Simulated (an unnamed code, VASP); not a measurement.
# Two plane-wave programs on Be16CO

```
Be C O
1.0
     4.52544    0.00000    0.00000
    -2.26272    3.91914    0.00000
     0.00000    0.00000   23.47617
Be C O
16 1 1
Direct
  0.33333 0.16667 0.17039
  0.33333 0.66667 0.17039
  0.83333 0.16667 0.17039
  0.83333 0.66667 0.17039
  0.16667 0.33333 0.24635
  0.16667 0.83333 0.24635
  0.66667 0.33333 0.24635
  0.66667 0.83333 0.24635
  0.33333 0.16667 0.32419
  0.33333 0.66667 0.32419
  0.83333 0.16667 0.32419
  0.83333 0.66667 0.32419
  0.16667 0.33333 0.40365
  0.16667 0.83333 0.40365
  0.66667 0.33333 0.40365
  0.66667 0.83333 0.40365
  0.16667 0.33333 0.49395
  0.30962 0.19038 0.50674
```

Alike in both runs: task single point; functional PBE; k mesh 6 × 6 × 1; occupations gaussian, width 0.1 eV; no spin polarisation.

|  | VASP | unnamed code |
| --- | --- | --- |
| version | VASP 6.6.1 | unnamed code |
| potentials or method | VASP PAW PBE potentials, release 64 (Be, C_h, O_h) | scalar-relativistic, plane waves, PAW |
| plane-wave cutoff (eV) | 1000 | 420 |
| valence electrons in the cell | 42 | 42 |

|  | VASP | unnamed code | unnamed code less VASP |
| --- | --- | --- | --- |
| gap on the k mesh at the Fermi level (eV) | none | none | - |
| rms of the force components (eV/Å) | 0.296 | 0.299 | +0.0030 |

Atom by atom the forces differ by 0.008 eV/Å (rms over components). A gap of «none» marks a metal or a gap that the smearing closes. With one functional, cell and mesh, what is left measures potentials, basis and numerics.

How long it took:

- unnamed code: 4.2 s of wall time on 4 threads of an AMD EPYC 7R13 (Zen 3), started by `dft run input.yaml --threads 4 --pin off --max-ram 12288MiB --backend cpu --events-out ev --progress --plain --runs-dir out`.

Each run was timed once on a host shared with other jobs, which can slow it. A time includes anything else that the run computed. The unnamed code was a development build.
